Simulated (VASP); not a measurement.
**Co: relaxation of cell and atoms with PBEsol**

Crystal: Co.

```
Co
1.0
     2.51000    0.00000    0.00000
    -1.25500    2.17372    0.00000
     0.00000    0.00000    4.07122
Co
2
Cartesian
  0.0000 0.0000 0.0000
  0.0000 1.4491 2.0356
```

* Program: VASP 6.6.1
* Task: relaxation of cell and atoms
* Functional: PBEsol
* Potentials or basis: VASP PAW PBE potentials, release 64 (Co)
* Cutoff: 600 eV
* k mesh: 25 × 25 × 13
* Occupations: methfessel-paxton, width 0.1 eV
* Spin: no spin polarisation
* Dipole correction: no
* Further INCAR settings: ALGO = Normal; EDIFF = 1e-07; IBRION = 2; EDIFFG = -0.005; NSW = 60; ISIF = 3

```json
{
  "Relaxed volume": "9.86 Å³/atom",
  "Relaxed cell": "a = 2.416 Å, b = 2.416 Å, c = 3.899 Å, α = 90.00°, β = 90.00°, γ = 120.00°",
  "Space group after relaxing (to 0.1 Å)": "P6_3/mmc (No. 194)",
  "Energy gained by relaxing": "113.1 meV/atom",
  "Ionic steps": "8",
  "Pressure after relaxing": "0.0 GPa",
  "Band gap on the k mesh": "zero (bands 9 and 10 overlap by 1.66 eV)"
}
```

Step by step:
| step | energy change (eV) | largest force (eV/Å) | pressure (GPa) | volume (Å³) |
| --- | --- | --- | --- | --- |
| 1 | 0.0000 | 0.0000 | -25.78 | 22.21 |
| 2 | 0.2392 | 0.0000 | 62.29 | 16.95 |
| 3 | -0.2258 | 0.0000 | -1.22 | 19.80 |
| 4 | -0.2262 | 0.0000 | -0.25 | 19.73 |
| 5 | -0.2261 | 0.0000 | 0.44 | 19.68 |
| 6 | -0.2262 | 0.0000 | -0.56 | 19.75 |
| 7 | -0.2263 | 0.0000 | -0.16 | 19.73 |
| 8 | -0.2263 | 0.0000 | 0.04 | 19.71 |

Final structure:
```
CELL_PARAMETERS angstrom
2.41625 0.00000 0.00000
-1.20812 2.09253 0.00000
0.00000 0.00000 3.89863
ATOMIC_POSITIONS crystal
Co 0.00000 0.00000 0.00000
Co 0.33333 0.66667 0.50000
```

Levels at points of the mesh, in eV from the Fermi level:
```tsv
k point	band 7	band 8	band 9	band 10	band 11	band 12
(0.00, 0.00, 0.00)	-1.66	-1.25	-1.25	-0.17	0.09	0.09
```

Wall time 16 min on 1 thread of Oxide Virtual Turin-like Processor, with other jobs on the host, peak memory 0.24 GiB.

Caveat: the PAW data sets were made with another functional, which shifts forces and pressure a little; the run has no spin polarisation. Spin polarisation is off, so any magnetic state and its effect on volume and gap are missing.
